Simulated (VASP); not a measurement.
Input of a VASP 6.6.1 run:

Contents of INCAR:

```
SYSTEM = CoO
  PREC = Accurate
  ENCUT = 1340
  EDIFF = 1E-6
  ISMEAR = 0
  SIGMA = 0.011
  LREAL = .FALSE.
  LASPH = .TRUE.
  NELM = 200
  ALGO = Normal
  ISIF = 2
  LWAVE = .FALSE.
  LCHARG = .FALSE.
  ISPIN = 2
  MAGMOM = 2 0
  LORBIT = 11
  LMAXMIX = 4
  GGA = PE
  NBANDS = 22
  GGA_COMPAT = .FALSE.
```

Contents of KPOINTS:

```
regular mesh
0
G
  10 10 10
  0 0 0
```

The input POSCAR:

```
CoO
1.0
    1.6022198417      0.9250420569      2.5664708903
   -1.6022198417      0.9250420569      2.5664708903
    0.0000000000     -1.8500841138      2.5664708903
Co O
1 1
Direct
    0.9989783200      0.9989783200      0.9989783200
    0.7510210300      0.7510210300      0.7510210300
```

Potentials or basis: VASP PAW PBE potentials, release 64 (Co_sv, O_h).

The run is started by

```sh
$ cat potpaw_PBE.64/Co_sv/POTCAR potpaw_PBE.64/O_h/POTCAR > POTCAR
$ mpirun -np 1 vasp_std > vasp.out
```

(1) Estimate the net moment.

(2) What does it give for the site moments?

(3) What does it give for the largest force?

Results:

(1) 2.77 μB per cell.

(2) Co +2.33; O +0.23 μB.

(3) 0.278 eV/Å.

Caveat: a cell with one magnetic atom can't hold antiferromagnetic order, which such compounds often take.

The PBE single point behind this (2 atoms in its input) needed 8.3 min (wall time) on one MPI rank of Intel Xeon Platinum 8259CL (Skylake/Cascade Lake). The host was shared with other jobs, which can slow a run.
